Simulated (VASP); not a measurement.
A run of VASP 6.6.1 is set up as follows.

The input POSCAR:

```
Cu2O
1.0
    4.2314085345      0.0000000000      0.0000000000
    0.0000000000      4.2314085345      0.0000000000
    0.0000000000      0.0000000000      4.2314085345
Cu O
4 2
Direct
    0.7500000000      0.2500000000      0.7500000000
    0.7500000000      0.7500000000      0.2500000000
    0.2500000000      0.7500000000      0.7500000000
    0.2500000000      0.2500000000      0.2500000000
    0.5000000000      0.5000000000      0.5000000000
    0.0000000000      0.0000000000      0.0000000000
```

INCAR.step1

```
PREC = Accurate
ENCUT = 660
ISMEAR = -1
SIGMA = 0.05
LREAL = F
LASPH = T
NELM = 120
NBANDS = 37
GGA = PE
ALGO = Normal
EDIFF = 1E-5
LWAVE = T
LCHARG = F
GGA_COMPAT = F
```

Contents of INCAR.step2:

```
PREC = Accurate
ENCUT = 660
EDIFF = 1E-6
ISMEAR = -1
SIGMA = 0.05
LREAL = F
LASPH = T
NELM = 120
ALGO = Normal
ISIF = 2
LWAVE = F
LCHARG = F
METAGGA = R2SCAN
LMIXTAU = T
LUSE_VDW = T
IVDW_NL = 2
BPARAM = 11.95
CPARAM = 0.0093
NBANDS = 37
ISTART = 1
GGA_COMPAT = F
```

Contents of KPOINTS:

```
regular mesh
0
Gamma
  6 6 6
```

Potentials or basis: VASP PAW PBE potentials, release 64 (Cu, O).

Run with:

```sh
$ cat potpaw_PBE.64/Cu/POTCAR potpaw_PBE.64/O/POTCAR > POTCAR
$ cp INCAR.step1 INCAR
$ mpirun -np 1 vasp_std > vasp.out
$ cp INCAR.step2 INCAR
$ mpirun -np 1 vasp_std > vasp.out
```

(1) Predict the pressure.

(2) Estimate the band gap on the k mesh.

Answers

(1) 0.8 GPa.

(2) 0.80 eV.

Caveat: the PAW data sets were made with another functional, which shifts forces and pressure a little.

**The experiment to reproduce.**

From “Importance of surface oxygen vacancies for ultrafast hot carrier relaxation and transport in Cu2O”, 2021, arxiv:2103.03167, for a bulk crystal of Cu2O: band gap 2.17 eV (direct).

Against the measured gap of Cu2O, 2.17 eV (direct; quoted in “Importance of surface oxygen vacancies for ultrafast hot carrier relaxation and transport in Cu2O”, 2021, arxiv:2103.03167), the calculated 0.80 eV is off by -1.37 eV. So large a miss can be the level of theory's own, or it may mean another phase, state or a wrong row. The value is that of r2SCAN+rVV10 on a finite k mesh, which can miss the band edges, without temperature or zero-point motion.

Timing: the VASP run behind this (6 atoms in its input) took 8.7 min of wall time on one MPI rank of AMD EPYC 7R13. The host was shared with other jobs, which can slow a run.
